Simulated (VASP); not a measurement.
Wanted: the native input for a VASP 6.6.1 run.

- Task: relaxation of the atoms
- Functional: LDA
- Potentials or basis: VASP PAW LDA potentials, release 64 (F)
- Cutoff: 520 eV
- k mesh: 1 × 1 × 1
- Occupations: gaussian, width 0.01 eV
- Spin: no spin polarisation
- Dipole correction: no
- Further INCAR settings: ALGO = Normal; EDIFF = 1e-07; NELMDL = -8; IBRION = 2; EDIFFG = -0.01; NSW = 60

The structure of F2 lies in POSCAR:

```
F
1.0
   12.0000000000      0.0000000000      0.0000000000
    0.0000000000     12.2000000000      0.0000000000
    0.0000000000      0.0000000000     12.4000000000
F
2
Direct
    0.5000000000      0.5000000000      0.4430645161
    0.5000000000      0.5000000000      0.5569354839
```

One way to write it, as run:

INCAR

```
SYSTEM = F
PREC = Accurate
ENCUT = 520
EDIFF = 1E-7
ISMEAR = 0
SIGMA = 0.01
LREAL = .False.
LASPH = .True.
NELM = 120
ALGO = Normal
ISIF = 2
LWAVE = .False.
LCHARG = .False.
IBRION = 2
NSW = 60
EDIFFG = -0.01
GGA_COMPAT = .False.
NELMIN = 4
NELMDL = -8
```

KPOINTS

```
regular mesh
0
Gamma
  1 1 1
  0 0 0
```

Potentials or basis: VASP PAW LDA potentials, release 64 (F).

Run with:

```sh
$ cat potpaw_LDA.64/F/POTCAR > POTCAR
$ mpirun -np 1 vasp_gam > vasp.out
```

Results of the run:

| Quantity | Value |
| --- | --- |
| Energy gained by relaxing | 1.7 meV/atom |
| Ionic steps | 3 |
| Gap between the frontier levels | 3.51 eV |

Run time: 4.8 min on 1 thread of Intel(R) Xeon(R) Processor (Emerald Rapids), on a shared host, peak memory 0.81 GiB.
